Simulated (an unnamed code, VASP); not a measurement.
## Two plane-wave programs on SnGe2

INCAR

```
ALGO = Normal
EDIFF = 1E-6
EDIFFG = -0.01
ENCUT = 600
GGA = PE
IBRION = 2
ISIF = 3
ISMEAR = 0
LASPH = True
LCHARG = False
LREAL = False
LWAVE = False
NELM = 80
NSW = 100
PREC = Accurate
SIGMA = 0.1
```

The input KPOINTS:

```
k-points
0
Gamma
  12 12 12
```

POSCAR

```
SnGe2
1.0
    4.5918279448      0.0000000000      0.0000000000
   -2.2959139724      3.9766396500      0.0000000000
    0.0000000000      0.0000000000      3.8275419540
Sn Ge
1 2
Direct
    0.0000000000      0.0000000000      0.0000000000
    0.3333333333      0.6666666667      0.5000000000
    0.6666666667      0.3333333333      0.5000000000
```

Input for the unnamed code:

```yaml
crystal:
  lattice:
    - [4.5918279448, 0.0, 0.0]
    - [-2.2959139724, 3.97663965, 0.0]
    - [0.0, 0.0, 3.827541954]
  atoms:
    - { symbol: Sn, position: [0.0, 0.0, 0.0] }
    - { symbol: Ge, position: [0.3333333333, 0.6666666667, 0.5] }
    - { symbol: Ge, position: [0.6666666667, 0.3333333333, 0.5] }
basis:
  ecutwfc: 420
kpoints:
  mp_grid: { grid: [12, 12, 12] }
hamiltonian:
  xc: pbe
scf:
  occupations: { method: gaussian, width: 0.1 }
output:
  forces: true
  stress: true
  eigenvalues: true
  write_density: true
  write_potential: true
  elf: true
  volumetric_format: npy
relax:
  adjacent_minimum: "off"
  f_tol: 0.01
  max_steps: 80
  cell: { stress_tol: 0.05 }
```

Change from the starting cell: species swapped into the ScB2 type (P6/mmm, No. 191).

Alike in both runs: task relaxation of cell and atoms; functional PBE; k mesh 12 × 12 × 12; occupations gaussian, width 0.1 eV; no spin polarisation.

```csv
,VASP,unnamed code
version,VASP 6.6.1,unnamed code
potentials or method,"VASP PAW PBE potentials, release 64 (Sn_d, Ge_d)","scalar-relativistic, plane waves, PAW"
plane-wave cutoff (eV),600,420
valence electrons in the cell,42,42
```

|  | VASP | unnamed code | unnamed code less VASP |
| --- | --- | --- | --- |
| gap on the k mesh at the Fermi level, each at its own relaxed structure (eV) | none | none | - |
| relaxed volume (Å³/atom) | 23.17 | 23.21 | +0.040 |
| relaxed length of the cell vector where the two differ most in proportion (Å) | 3.769 | 3.777 | +0.0076 |

A gap of «none» marks a metal or a gap that the smearing closes.

How long it took:

- unnamed code: 137 s of wall time on 1 thread of an Intel Xeon at 2.5 GHz (Skylake/Cascade Lake), started by `dft run input.yaml --threads 1 --pin off --max-ram 2560MiB --backend cpu --events-out ev --progress --plain --runs-dir out`.

Each time is that of a single run on a host shared with other jobs, which can slow it. The unnamed code's time covers its whole relaxation, of 5 steps. The unnamed code was a development build. These times show the scale of the cost.
